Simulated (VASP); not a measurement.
# Y2InGe2 (P4/mbm) in VASP: single point with LDA

Aim: the single point of Y2InGe2 with LDA.

Everything below comes from runs of VASP 6.6.1. Logs are shortened: lines on timing, memory, paths and dates and some standing lists are left out, and cuts for length are marked.

### 1 The cell of the first run

The structure is tetragonal, space group P4/mbm (No. 127). Conventional cell: a = 7.370 Å, b = 7.370 Å, c = 4.269 Å, α = 90.00°, β = 90.00°, γ = 90.00°. Within 3.9 Å of In (site symmetry 4/m) lie 4 Ge at 2.95 Å and 8 Y at 3.45 Å. Within 4.0 Å of Y (site symmetry m2m) lie 6 Ge at 3.00 to 3.09 Å and 4 In at 3.45 Å and 5 Y at 3.74 to 3.83 Å. Within 3.2 Å of Ge (site symmetry m2m) lie 1 Ge at 2.46 Å and 2 In at 2.95 Å and 6 Y at 3.00 to 3.09 Å.

### 2 Single point, LDA

INCAR

```
PREC = Accurate
ENCUT = 520
EDIFF = 1E-6
ISMEAR = -1
SIGMA = 0.0121
LREAL = F
LASPH = T
NELM = 80
ALGO = Normal
ISIF = 2
LWAVE = F
LCHARG = F
GGA = CA
NBANDS = 74
```

KPOINTS

```
Automatic mesh
0
Gamma
  5 5 8
```

POSCAR

```
Y2InGe2
1.0
    7.3701750000      0.0000000000      0.0000000000
    0.0000000000      7.3701750000      0.0000000000
    0.0000000000      0.0000000000      4.2693030000
In Y Ge
2 4 4
Direct
    0.0000000000      0.0000000000      0.0000000000
    0.5000000000      0.5000000000      0.0000000000
    0.1796500000      0.6796500000      0.5000000000
    0.3203500000      0.1796500000      0.5000000000
    0.8203500000      0.3203500000      0.5000000000
    0.6796500000      0.8203500000      0.5000000000
    0.3819200000      0.8819200000      0.0000000000
    0.1180800000      0.3819200000      0.0000000000
    0.6180800000      0.1180800000      0.0000000000
    0.8819200000      0.6180800000      0.0000000000
```

Potentials or basis: VASP PAW LDA potentials, release 64 (In_d, Y_sv, Ge_d).

Run with:

```bash
cat potpaw_LDA.64/In_d/POTCAR potpaw_LDA.64/Y_sv/POTCAR potpaw_LDA.64/Ge_d/POTCAR > POTCAR
mpirun -np 1 vasp_std > vasp.out
```

OUTCAR:

```text
PREC = Accurate
   ENCUT = 520
   EDIFF = 1E-6
   ISMEAR = -1
   LREAL = F
   LASPH = T
   NELM = 80
   ISIF = 2
   GGA = CA

 ion  position               nearest neighbor table
   1  0.000  0.000  0.000-   7 2.95   8 2.95   9 2.95  10 2.95   3 3.45   4 3.45   5 3.45   6 3.45
                             3 3.45   4 3.45   5 3.45   6 3.45
   2  0.500  0.500  0.000-   7 2.95   8 2.95   9 2.95  10 2.95   3 3.45   4 3.45   5 3.45   6 3.45
                             3 3.45   4 3.45   5 3.45   6 3.45
   3  0.180  0.680  0.500-   7 3.00   7 3.00  10 3.09   8 3.09   8 3.09  10 3.09   2 3.45   2 3.45
                             1 3.45   1 3.45   5 3.74   4 3.83   6 3.83   4 3.83   6 3.83
   4  0.320  0.180  0.500-   8 3.00   8 3.00   9 3.09   7 3.09   7 3.09   9 3.09   2 3.45   2 3.45
                             1 3.45   1 3.45   6 3.74   5 3.83   3 3.83   3 3.83   5 3.83
   5  0.820  0.320  0.500-   9 3.00   9 3.00  10 3.09   8 3.09   8 3.09  10 3.09   2 3.45   2 3.45
                             1 3.45   1 3.45   3 3.74   4 3.83   6 3.83   6 3.83   4 3.83
   6  0.680  0.820  0.500-  10 3.00  10 3.00   7 3.09   7 3.09   9 3.09   9 3.09   2 3.45   2 3.45
                             1 3.45   1 3.45   4 3.74   3 3.83   5 3.83   5 3.83   3 3.83
   7  0.382  0.882  0.000-   9 2.46   2 2.95   1 2.95   3 3.00   3 3.00   4 3.09   6 3.09   4 3.09
                             6 3.09
   8  0.118  0.382  0.000-  10 2.46   2 2.95   1 2.95   4 3.00   4 3.00   3 3.09   3 3.09   5 3.09
                             5 3.09
   9  0.618  0.118  0.000-   7 2.46   2 2.95   1 2.95   5 3.00   5 3.00   4 3.09   4 3.09   6 3.09
                             6 3.09
  10  0.882  0.618  0.000-   8 2.46   2 2.95   1 2.95   6 3.00   6 3.00   5 3.09   3 3.09   5 3.09
                             3 3.09

  LATTYP: Found a simple tetragonal cell.
 ALAT       =     7.3701750000
 C/A-ratio  =     0.5792675208

  Lattice vectors:

 A1 = (   7.3701750000,   0.0000000000,   0.0000000000)
 A2 = (   0.0000000000,   7.3701750000,   0.0000000000)
 A3 = (   0.0000000000,   0.0000000000,   4.2693030000)

Analysis of symmetry for initial positions (statically):
=====================================================================
 Subroutine PRICEL returns:
 Original cell was already a primitive cell.

 Routine SETGRP: Setting up the symmetry group for a
 simple tetragonal supercell.

 Subroutine GETGRP returns: Found 16 space group operations
 (whereof  8 operations were pure point group operations)
 out of a pool of 16 trial point group operations.

The static configuration has the point symmetry C_4h.
 The point group associated with its full space group is D_4h.
[... 140 lines left out ...]
   PSTRESS=    0.0 pullay stress
   NELECT =     126.0000    total number of electrons
   NUPDOWN=      -1.0000    fix difference up-down
   EMIN   =  10.00;   EMAX   =-10.00  energy-range for DOS
   EFERMI =   0.00;   METHOD = LEGACY
   ISMEAR =    -1;   SIGMA  =   0.01  broadening in eV -4-tet -1-fermi 0-gaus
   EFERMI_NEDOS =   21; number of points for ismear=-14 and -15
   IALGO  =     38    algorithm
   IMIX   =      4    mixing-type and parameters
     AMIX     =   0.40;   BMIX     =  1.00
     AMIX_MAG =   1.60;   BMIX_MAG =  1.00
  volume/ion in A,a.u.               =      23.19       156.50
  Fermi-wavevector in a.u.,A,eV,Ry     =   1.335860  2.524409 24.279881  1.784521
  Thomas-Fermi vector in A             =   2.464531
   LORBIT       =      0    0 simple, 1 ext, 2 COOP (PROOUT), +10 PAW based schemes
   GGA     = CA    functional components
   LHFCALC =     F    Hartree Fock is set to
   AEXX    =    0.0000 exact exchange contribution
   IVDW    =     0    specifies the selected vdW correction
   LEPSILON=     F    determine dielectric tensor
   LRPA    =     F    only Hartree local field effects (RPA)
 non-spin polarized calculation
  energy-cutoff  :      520.00
  volume of cell :      231.91
 maximum number of plane-waves:      6288
 NGX is ok and might be reduce to    56

 number of electron     126.0000013 magnetization

 Free energy of the ion-electron system (eV)
  ---------------------------------------------------
  ext. energy  EPLUGINS =         0.00000000
  ---------------------------------------------------
  free energy    TOTEN  =       -62.87485746 eV

  energy without entropy =      -62.87246456  energy(sigma->0) =      -62.87366101

 E-fermi :   5.7769     XC(G=0): -10.8607

 val. band max:        5.7768998902   @ k =   0.4000   0.4000   0.2500
 cond. band min:       5.7905808300   @ k =   0.2000   0.0000   0.1250
 fundamental gap:      0.0136809398
 Fermi energy:         5.7769225470

 k-point     1 :       0.0000    0.0000    0.0000
  band No.  band energies     occupation
      1     -36.8932      2.00000
      2     -36.8762      2.00000
      3     -36.8762      2.00000
      4     -36.8729      2.00000
      5     -18.7966      2.00000
      6     -18.7946      2.00000
[... 1837 lines left out ...]
     73       9.0024      0.00000
     74       9.1620      0.00000

 [... further k-points ...]

------------------------ aborting loop because EDIFF is reached ----------------------------------------

  FORCE on cell =-STRESS in cart. coord.  units (eV):
  Direction    XX          YY          ZZ          XY          YZ          ZX
  --------------------------------------------------------------------------------------
  -------------------------------------------------------------------------------------
  Total       -6.9593610     -6.9593610     -9.9524477      0.0000000     -0.0000000      0.0000000
  in kB      -48.0803219    -48.0803219    -68.7587400      0.0000000     -0.0000000      0.0000000
  external PRESSURE =     -54.9731279 kB  Pullay stress =       0.0000000 kB

 VOLUME and BASIS-vectors are now :
 -----------------------------------------------------------------------------
  energy-cutoff  :      520.00
  volume of cell :      231.91
      direct lattice vectors                 reciprocal lattice vectors
     7.370175000  0.000000000  0.000000000     0.135681989  0.000000000  0.000000000
     0.000000000  7.370175000  0.000000000     0.000000000  0.135681989  0.000000000
     0.000000000  0.000000000  4.269303000     0.000000000  0.000000000  0.234230271

 POSITION                                       TOTAL-FORCE (eV/Angst)
 -----------------------------------------------------------------------------------
      0.00000      0.00000      0.00000         0.000000      0.000000     -0.000000
      3.68509      3.68509      0.00000         0.000000      0.000000     -0.000000
      1.32405      5.00914      2.13465         0.006226      0.006226     -0.000000
      2.36104      1.32405      2.13465        -0.006226      0.006226      0.000000
      6.04612      2.36104      2.13465        -0.006226     -0.006226      0.000000
      5.00914      6.04612      2.13465         0.006226     -0.006226     -0.000000
      2.81482      6.49990      0.00000        -0.238036     -0.238036      0.000000
      0.87027      2.81482      0.00000         0.238036     -0.238036      0.000000
      4.55536      0.87027      0.00000         0.238036      0.238036     -0.000000
      6.49990      4.55536      0.00000        -0.238036      0.238036     -0.000000
 -----------------------------------------------------------------------------------
    total drift:                                0.000000      0.000000      0.000000

  FREE ENERGIE OF THE ION-ELECTRON SYSTEM (eV)
  ---------------------------------------------------
  free  energy   TOTEN  =       -62.8748574597 eV

  energy  without entropy=      -62.8724645623  energy(sigma->0) =      -62.87366101
```

OSZICAR:

```text
N       E                     dE             d eps       ncg     rms          rms(c)
DAV:   1     0.172741854100E+04    0.17274E+04   -0.55532E+04  5500   0.337E+03
DAV:   2     0.316866939731E+03   -0.14106E+04   -0.13564E+04  4440   0.106E+03
DAV:   3    -0.179791769107E+02   -0.33485E+03   -0.32449E+03  4568   0.303E+02
DAV:   4    -0.626282368742E+02   -0.44649E+02   -0.43094E+02  6140   0.104E+02
DAV:   5    -0.661475869971E+02   -0.35194E+01   -0.34782E+01  7000   0.247E+01    0.491E+01
DAV:   6    -0.631692872192E+02    0.29783E+01   -0.89797E+00  7664   0.117E+01    0.332E+01
DAV:   7    -0.630280756129E+02    0.14121E+00   -0.59502E+00  6736   0.889E+00    0.731E+00
DAV:   8    -0.628823637998E+02    0.14571E+00   -0.19894E+00  5932   0.733E+00    0.260E+00
DAV:   9    -0.628746374224E+02    0.77264E-02   -0.16622E-01  6192   0.273E+00    0.625E-01
DAV:  10    -0.628749793661E+02   -0.34194E-03   -0.11885E-02  6480   0.591E-01    0.171E-01
DAV:  11    -0.628748621303E+02    0.11724E-03   -0.11644E-03  6472   0.276E-01    0.867E-02
DAV:  12    -0.628748581238E+02    0.40065E-05   -0.13446E-04  6576   0.615E-02    0.124E-02
DAV:  13    -0.628748574042E+02    0.71955E-06   -0.12044E-05  6176   0.184E-02    0.573E-03
DAV:  14    -0.628748574597E+02   -0.55468E-07   -0.10746E-06  3304   0.879E-03
   1 F= -.62874857E+02 E0= -.62873661E+02  d E =-.239290E-02
```

stdout:

```text
POSCAR found type information on POSCAR InY Ge
 POSCAR found :  3 types and      10 ions
 scaLAPACK will be used
 LDA part: xc-table for (Slater(with rela. corr.)+CA(PZ))
 , standard interpolation
 POSCAR, INCAR and KPOINTS ok, starting setup
 FFT: planning ... GRIDC
 FFT: planning ... GRID_SOFT
 FFT: planning ... GRID
 WAVECAR not read
 entering main loop
```

Wall time 13 min (1 thread of Intel Xeon 8481C, shared host); peak memory 0.53 GiB.

Results:

```yaml
Free_energy: -62.8749 eV
Pressure: -5.5 GPa
Largest_force: 0.337 eV/Å
Band_gap_on_the_k_mesh: zero (bands 63 and 64 overlap by 1.08 eV)
```

Forces on the atoms (eV/Å):
```
In   0.000  0.000  0.000
In   0.000  0.000  0.000
Y    0.006  0.006  0.000
Y   -0.006  0.006  0.000
Y   -0.006 -0.006  0.000
Y    0.006 -0.006  0.000
Ge  -0.238 -0.238  0.000
Ge   0.238 -0.238  0.000
Ge   0.238  0.238  0.000
Ge  -0.238  0.238  0.000
```

Stress tensor (GPa, compression positive):
```
-4.81  0.00  0.00
 0.00 -4.81  0.00
 0.00  0.00 -6.88
```

Caveat: the cell stands under tension; spin-orbit coupling is left out, which moves the levels of the heavy elements.
